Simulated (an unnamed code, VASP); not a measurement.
## MnPt2 in VASP and in the unnamed code

File INCAR:

```
ALGO     = Normal         # electronic algorithm
EDIFF    = 1E-7           # SCF threshold, eV
ENCUT    = 520            # plane-wave cutoff, eV
GGA      = PE             # functional
ISIF     = 2              # what is computed and relaxed
ISMEAR   = 0              # smearing method
ISPIN    = 2              # spin polarisation
LASPH    = T              # aspherical terms in the spheres
LCHARG   = T              # write CHGCAR
LELF     = T              # ELF
LMAXMIX  = 4              # l up to which the mixer works
LORBIT   = 11             # projections on sites
LREAL    = F              # projectors in reciprocal space
LVHAR    = T            
LWAVE    = F              # write WAVECAR
MAGMOM   = 0 0 4          # initial moments
NBANDS   = 28             # bands
NELM     = 150            # most SCF steps
PREC     = Accurate       # precision mode
SIGMA    = 0.022          # smearing width, eV
```

KPOINTS

```
k-points
0
Gamma
  11 11 4
```

Contents of POSCAR:

```
MnPt2
1.0
    2.8584044518      0.0000000000      0.0000000000
   -1.4292022259      2.4754508696      0.0000000000
    0.0000000000      0.0000000000      6.5325040000
Pt Mn
2 1
Direct
    0.6666666667      0.3333333333      0.3162060000
    0.3333333333      0.6666666667      0.6837940000
    0.0000000000      0.0000000000      0.0000000000
```

The input input.yaml:

```yaml
crystal:
  lattice:
    - [2.8584044518, 0.0, 0.0]
    - [-1.4292022259, 2.4754508696, 0.0]
    - [0.0, 0.0, 6.532504]
  atoms:
    - { symbol: Pt, position: [0.6666666667, 0.3333333333, 0.316206] }
    - { symbol: Pt, position: [0.3333333333, 0.6666666667, 0.683794] }
    - { symbol: Mn, position: [0.0, 0.0, 0.0], spin: 4.0 }
hamiltonian:
  xc: pbe
  pseudopotentials: { kind: paw }
magnetization:
  spin_polarized: true
kpoints:
  mp_grid: { grid: [11, 11, 4] }
scf:
  occupations: { method: gaussian, width: 0.022 }
output:
  forces: true
  stress: true
  eigenvalues: true
```

Alike in both runs: task single point; functional PBE; k mesh 11 × 11 × 4; occupations gaussian, width 0.022 eV; collinear spin.

|  | VASP | unnamed code |
| --- | --- | --- |
| version | VASP 6.6.1 | unnamed code |
| potentials or method | VASP PAW PBE potentials, release 64 (Pt, Mn_pv) | unnamed-code PAW |
| plane-wave cutoff (eV) | 520 | 420 |
| valence electrons in the cell | 33 | 51 |

|  | VASP | unnamed code | unnamed code less VASP |
| --- | --- | --- | --- |
| gap on the k mesh at the Fermi level (eV) | none | none | - |
| pressure (GPa) | -0.4 | -0.2 | +0.18 |
| traceless stress, the component that is largest in VASP (GPa) | 1.93 | 1.86 | -0.069 |
| rms of the force components (eV/Å) | 0.018 | 0.014 | -0.0044 |
| net moment per atom (μB) | 1.54 | 1.54 | -0.004 |
| size of the moment on the site where the two differ most (μB) | 3.79 | 3.77 | -0.026 |

Site moments also hang on the region over which each program counts them. Atom by atom the forces differ by 0.004 eV/Å (rms over components). A gap of «none» marks a metal or a gap that the smearing closes. VASP's potentials hold 33 valence electrons a cell and the unnamed code's 51, so a difference there can come from the potentials and not from the codes.

Neither program's run includes spin-orbit coupling.

How long it took:

- unnamed code: 17 s of wall time on 2 threads of an Arm Neoverse N1, started by `dft run input.yaml --threads 2 --pin off --max-ram 5632MiB --backend cpu --events-out ev --progress --plain --runs-dir out`.

Each run was timed once on a host shared with other jobs, which can slow it. A run may also have computed things that aren't shown. The unnamed code was a development build.
